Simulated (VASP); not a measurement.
# Nb4H in VASP: single point with LDA

Aim: the single point of Nb4H with LDA.

All numbers are computed with VASP 6.6.1; they aren't measurements. Logs are shortened: lines on timing, memory, paths and dates and some standing lists are left out, and cuts for length are marked.

## Step 1: The cell of the first run

The cell holds a slab with vacuum, 5 atoms: a = 2.927 Å, b = 4.139 Å, c = 21.258 Å, α = 90.00°, β = 90.00°, γ = 90.00°.

## Step 2: Single point, LDA

Contents of INCAR:

```
ALGO = Normal ; DIPOL = 0.5 0.5 0.339
EDIFF = 1E-6 ; ENCUT = 400
GGA_COMPAT = False ; IDIPOL = 3
ISIF = 2 ; ISMEAR = -4
LASPH = True ; LCHARG = False
LDIPOL = True ; LREAL = False
LWAVE = False ; NBANDS = 34
NELM = 120 ; NELMDL = -8
PREC = Accurate ; SIGMA = 0.1
```

Contents of KPOINTS:

```
k-points
0
Gamma
  9 7 1
```

Contents of POSCAR:

```
Nb4H
1.0
    2.9270177669      0.0000000000      0.0000000000
    0.0000000000      4.1394282232      0.0000000000
    0.0000000000      0.0000000000     21.2576690685
Nb H
4 1
Direct
    0.5000000000      0.5000000000      0.1881673850
    0.0000000000      0.0000000000      0.2570135449
    0.5000000000      0.5000000000      0.3306382692
    0.0000000000      0.0000000000      0.3884559987
    0.0000000000      0.0000000000      0.5300519559
```

Potentials or basis: VASP PAW LDA potentials, release 64 (Nb_sv, H).

On the command line:

```
$ cat potpaw_LDA.64/Nb_sv/POTCAR potpaw_LDA.64/H/POTCAR > POTCAR
$ mpirun -np 1 vasp_std > vasp.out
```

OUTCAR:

```text
EDIFF = 1E-6
   ENCUT = 400
   ISIF = 2
   ISMEAR = -4
   LASPH = True
   LREAL = False
   NELM = 120
   NELMDL = -8
   PREC = Accurate

 ion  position               nearest neighbor table
   1  0.500  0.500  0.188-   2 2.93   2 2.93   2 2.93   2 2.93   3 3.03
   2  0.000  0.000  0.257-   4 2.79   1 2.93   1 2.93   1 2.93   1 2.93   3 2.98   3 2.98   3 2.98
                             3 2.98
   3  0.500  0.500  0.331-   4 2.82   4 2.82   4 2.82   4 2.82   2 2.98   2 2.98   2 2.98   2 2.98
                             1 3.03
   4  0.000  0.000  0.388-   2 2.79   3 2.82   3 2.82   3 2.82   3 2.82
   5  0.000  0.000  0.530-

  LATTYP: Found a simple orthorhombic cell.
 ALAT       =     2.9270177669
 B/A-ratio  =     1.4142135624
 C/A-ratio  =     7.2625691955

  Lattice vectors:

 A1 = (   2.9270177669,   0.0000000000,   0.0000000000)
 A2 = (   0.0000000000,   4.1394282232,   0.0000000000)
 A3 = (   0.0000000000,   0.0000000000,  21.2576690685)

Analysis of symmetry for initial positions (statically):
=====================================================================
 Subroutine PRICEL returns:
 Original cell was already a primitive cell.

 Routine SETGRP: Setting up the symmetry group for a
 simple orthorhombic supercell.

 Subroutine GETGRP returns: Found  4 space group operations
 (whereof  4 operations were pure point group operations)
 out of a pool of  8 trial point group operations.

The static configuration has the point symmetry C_2v.

Analysis of symmetry for dynamics (positions and initial velocities):
=====================================================================
 Subroutine PRICEL returns:
 Original cell was already a primitive cell.

 Routine SETGRP: Setting up the symmetry group for a
 simple orthorhombic supercell.

 Subroutine GETGRP returns: Found  4 space group operations
 (whereof  4 operations were pure point group operations)
 out of a pool of  8 trial point group operations.

The dynamic configuration has the point symmetry C_2v.

 Subroutine INISYM returns: Found  4 space group operations
 (whereof  4 operations are pure point group operations),
 and found     1 'primitive' translations

----------------------------------------------------------------------------------------

                                     Primitive cell

  volume of cell :     257.5617

  direct lattice vectors                    reciprocal lattice vectors
     2.927017767  0.000000000  0.000000000     0.341644663  0.000000000  0.000000000
     0.000000000  4.139428223  0.000000000     0.000000000  0.241579258  0.000000000
     0.000000000  0.000000000 21.257669069     0.000000000  0.000000000  0.047041846

  length of vectors
     2.927017767  4.139428223 21.257669069     0.341644663  0.241579258  0.047041846

  position of ions in fractional coordinates (direct lattice)
     0.500000000  0.500000000  0.188167385
     0.000000000  0.000000000  0.257013545
     0.500000000  0.500000000  0.330638269
     0.000000000  0.000000000  0.388455999
     0.000000000  0.000000000  0.530051956

  ion indices of the primitive-cell ions
   primitive index   ion index
                 1           1
                 2           2
                 3           3
                 4           4
                 5           5

----------------------------------------------------------------------------------------

 KPOINTS: k-points

Automatic generation of k-mesh.
 Grid dimensions read from file:
 generate k-points for:    9    7    1

 Generating k-lattice:

  Cartesian coordinates                     Fractional coordinates (reciprocal lattice)
     0.037960518  0.000000000  0.000000000     0.111111111  0.000000000  0.000000000
     0.000000000  0.034511323  0.000000000     0.000000000  0.142857143  0.000000000
     0.000000000  0.000000000  0.047041846     0.000000000  0.000000000  1.000000000

  Length of vectors
     0.037960518  0.034511323  0.047041846

  Shift w.r.t. Gamma in fractional coordinates (k-lattice)
     0.000000000  0.000000000  0.000000000

 TETIRR: Found    166 inequivalent tetrahedra from      378

 Subroutine IBZKPT returns following result:
 ===========================================

 Found     20 irreducible k-points:

 Following reciprocal coordinates:
            Coordinates               Weight
  0.000000  0.000000  0.000000      1.000000
  0.111111  0.000000  0.000000      2.000000
  0.222222  0.000000  0.000000      2.000000
  0.333333  0.000000  0.000000      2.000000
  0.444444  0.000000  0.000000      2.000000
  0.000000  0.142857  0.000000      2.000000
[... 12 lines left out ...]
  0.333333  0.428571  0.000000      4.000000
  0.444444  0.428571  0.000000      4.000000
   k-points           NKPTS =     20   k-points in BZ     NKDIM =     20   number of bands    NBANDS=     34
   number of dos      NEDOS =    301   number of ions     NIONS =      5
   total plane-waves  NPLWV =  78400
   dimension x,y,z NGX =    20 NGY =   28 NGZ =  140
   dimension x,y,z NGXF=    40 NGYF=   56 NGZF=  280
   ions per type =               4   1
   NGX,Y,Z   is equivalent  to a cutoff of  11.36, 11.25, 10.95 a.u.
   NGXF,Y,Z  is equivalent  to a cutoff of  22.72, 22.49, 21.90 a.u.
 SYSTEM =  unknown system
   PREC   = accura    normal or accurate (medium, high low for compatibility)
   ISTART =      0    job   : 0-new  1-cont  2-samecut
   ICHARG =      2    charge: 1-file 2-atom 10-const
   ISPIN  =      1    spin polarized calculation?
   LNONCOLLINEAR =      F non collinear calculations
   LSORBIT =      F    spin-orbit coupling
   LASPH  =      T    aspherical Exc in radial PAW
   ENCUT  =  400.0 eV  29.40 Ry    5.42 a.u.   4.77  6.75 34.67*2*pi/ulx,y,z
   NELM   =    120;   NELMIN=  2; NELMDL= -8     # of ELM steps
   EDIFF  = 0.1E-05   stopping-criterion for ELM
   LREAL  =      F    real-space projection
   EDIFFG = 0.1E-04   stopping-criterion for IOM
   NSW    =      0    number of steps for IOM
   IBRION =     -1    ionic relax: 0-MD 1-quasi-New 2-CG
   NFREE  =      0    steps in history (QN), initial steepest desc. (CG)
   ISIF   =      2    stress and relaxation
   ISYM   =      2    0-nonsym 1-usesym 2-fastsym
   POTIM  = 0.5000    time-step for ionic-motion
   TEBEG  =    0.0;   TEEND  =   0.0 temperature during run
   PSTRESS=    0.0 pullay stress
   NELECT =      53.0000    total number of electrons
   NUPDOWN=      -1.0000    fix difference up-down
   EMIN   =  10.00;   EMAX   =-10.00  energy-range for DOS
   EFERMI =   0.00;   METHOD = LEGACY
   ISMEAR =    -4;   SIGMA  =   0.10  broadening in eV -4-tet -1-fermi 0-gaus
   EFERMI_NEDOS =   21; number of points for ismear=-14 and -15
   IALGO  =     38    algorithm
   IMIX   =      4    mixing-type and parameters
     AMIX     =   0.40;   BMIX     =  1.00
     AMIX_MAG =   1.60;   BMIX_MAG =  1.00
  volume/ion in A,a.u.               =      51.51       347.62
  Fermi-wavevector in a.u.,A,eV,Ry     =   0.966510  1.826439 12.709767  0.934142
  Thomas-Fermi vector in A             =   2.096318
   LORBIT       =      0    0 simple, 1 ext, 2 COOP (PROOUT), +10 PAW based schemes
   GGA     = CA    functional components
   LHFCALC =     F    Hartree Fock is set to
   AEXX    =    0.0000 exact exchange contribution
   IVDW    =     0    specifies the selected vdW correction
   LEPSILON=     F    determine dielectric tensor
   LRPA    =     F    only Hartree local field effects (RPA)
 non-spin polarized calculation
 Fermi weights with tetrahedron method witout Bloechl corrections
  energy-cutoff  :      400.00
  volume of cell :      257.56
 maximum number of plane-waves:      4701
 NGX is ok and might be reduce to    20

 dipolmoment           0.000000      0.000000     -0.334608 electrons x Angstroem

 number of electron      52.9999996 magnetization

 dipolmoment           0.000000      0.000000      0.169987 electrons x Angstroem

 Free energy of the ion-electron system (eV)
  ---------------------------------------------------
  ext. energy  EPLUGINS =         0.00000000
  ---------------------------------------------------
  free energy    TOTEN  =       -41.15054359 eV

  energy without entropy =      -41.15054359  energy(sigma->0) =      -41.15054359

 E-fermi :  -0.3778     XC(G=0):  -5.0622

 val. band max:       -0.3324438195   @ k =   0.0000   0.1429   0.0000
 cond. band min:      -0.4765754194   @ k =   0.2222   0.0000   0.0000
 fundamental gap:     -0.1441315998
 Fermi energy:        -0.3777940679

 k-point     1 :       0.0000    0.0000    0.0000
  band No.  band energies     occupation
      1     -54.9700      2.00000
      2     -54.8937      2.00000
      3     -54.6387      2.00000
      4     -54.5038      2.00000
      5     -31.5842      2.00000
      6     -31.3772      2.00000
[... 26 lines left out ...]
     33       1.6264      0.00000
     34       1.8148      0.00000

 k-point     2 :       0.1111    0.0000    0.0000
  band No.  band energies     occupation
      1     -54.9574      2.00000
      2     -54.8796      2.00000
      3     -54.6306      2.00000
      4     -54.5007      2.00000
      5     -31.5416      2.00000
      6     -31.3762      2.00000
[... 26 lines left out ...]
     33       1.8909      0.00000
     34       1.9827      0.00000

 k-point     3 :       0.2222    0.0000    0.0000
  band No.  band energies     occupation
      1     -54.9255      2.00000
      2     -54.8425      2.00000
      3     -54.6100      2.00000
      4     -54.4941      2.00000
      5     -31.4218      2.00000
      6     -31.3936      2.00000
[... 26 lines left out ...]
     33       1.7505      0.00000
     34       2.1102      0.00000
[... 556 lines left out ...]
 k-point    19 :       0.3333    0.4286    0.0000
  band No.  band energies     occupation
      1     -54.8822      2.00000
      2     -54.7821      2.00000
      3     -54.5860      2.00000
      4     -54.5086      2.00000
      5     -31.5676      2.00000
      6     -31.5012      2.00000
[... 26 lines left out ...]
     33       1.3560      0.00000
     34       1.9131      0.00000

 k-point    20 :       0.4444    0.4286    0.0000
  band No.  band energies     occupation
      1     -54.8639      2.00000
      2     -54.7629      2.00000
      3     -54.5678      2.00000
      4     -54.4909      2.00000
      5     -31.6814      2.00000
      6     -31.6395      2.00000
[... 26 lines left out ...]
     33       1.8609      0.00000
     34       2.2821      0.00000

------------------------ aborting loop because EDIFF is reached ----------------------------------------

 vacuum level on the upper side and lower side of the slab       (xc-potential included)         1.049        -1.412

  FORCE on cell =-STRESS in cart. coord.  units (eV):
  Direction    XX          YY          ZZ          XY          YZ          ZX
  --------------------------------------------------------------------------------------
  -------------------------------------------------------------------------------------
  Total       -8.1155614     -6.2701735     -5.6804309      0.0000000      0.0000000      0.0000000
  in kB      -50.4833065    -39.0039676    -35.3354405      0.0000000      0.0000000      0.0000000
  external PRESSURE =     -41.6075715 kB  Pullay stress =       0.0000000 kB

 VOLUME and BASIS-vectors are now :
 -----------------------------------------------------------------------------
  energy-cutoff  :      400.00
  volume of cell :      257.56
      direct lattice vectors                 reciprocal lattice vectors
     2.927017767  0.000000000  0.000000000     0.341644663  0.000000000  0.000000000
     0.000000000  4.139428223  0.000000000     0.000000000  0.241579258  0.000000000
     0.000000000  0.000000000 21.257669069     0.000000000  0.000000000  0.047041846

 POSITION                                       TOTAL-FORCE (eV/Angst)
 -----------------------------------------------------------------------------------
      1.46351      2.06971      4.00000         0.000000      0.000000      1.358857
      0.00000      0.00000      5.46351         0.000000      0.000000     -1.326803
      1.46351      2.06971      7.02860         0.000000      0.000000     -0.309183
      0.00000      0.00000      8.25767         0.000000      0.000000      1.475423
      0.00000      0.00000     11.26767         0.000000      0.000000     -1.198295
 -----------------------------------------------------------------------------------
    total drift:                                0.000000      0.000000      0.000460

  FREE ENERGIE OF THE ION-ELECTRON SYSTEM (eV)
  ---------------------------------------------------
  free  energy   TOTEN  =       -41.1505435942 eV

  energy  without entropy=      -41.1505435942  energy(sigma->0) =      -41.15054359

 vacuum level on the upper side and lower side of the slab         5.908         3.372
```

Run time: 4.1 min. Hardware: 1 thread of Intel Xeon (Emerald Rapids), shared host; peak memory 0.26 GiB.

Results:

| Property | Result |
| --- | --- |
| Free energy | -41.1505 eV |
| Largest force | 1.475 eV/Å |
| Band gap on the k mesh | zero (an odd number of electrons rules out a gap without spin polarisation) |

Forces on the atoms (eV/Å):
```
Nb   0.000  0.000  1.359
Nb   0.000  0.000 -1.327
Nb   0.000  0.000 -0.309
Nb   0.000  0.000  1.475
H    0.000  0.000 -1.198
```

Levels at points of the mesh, in eV from the Fermi level:
| k point | band 24 | band 25 | band 26 | band 27 | band 28 | band 29 |
| --- | --- | --- | --- | --- | --- | --- |
| (0.00, 0.00, 0.00) | -0.96 | -0.46 | -0.30 | 0.26 | 0.34 | 0.35 |

Caveat: tetrahedron occupations give inexact forces and stress in metals.
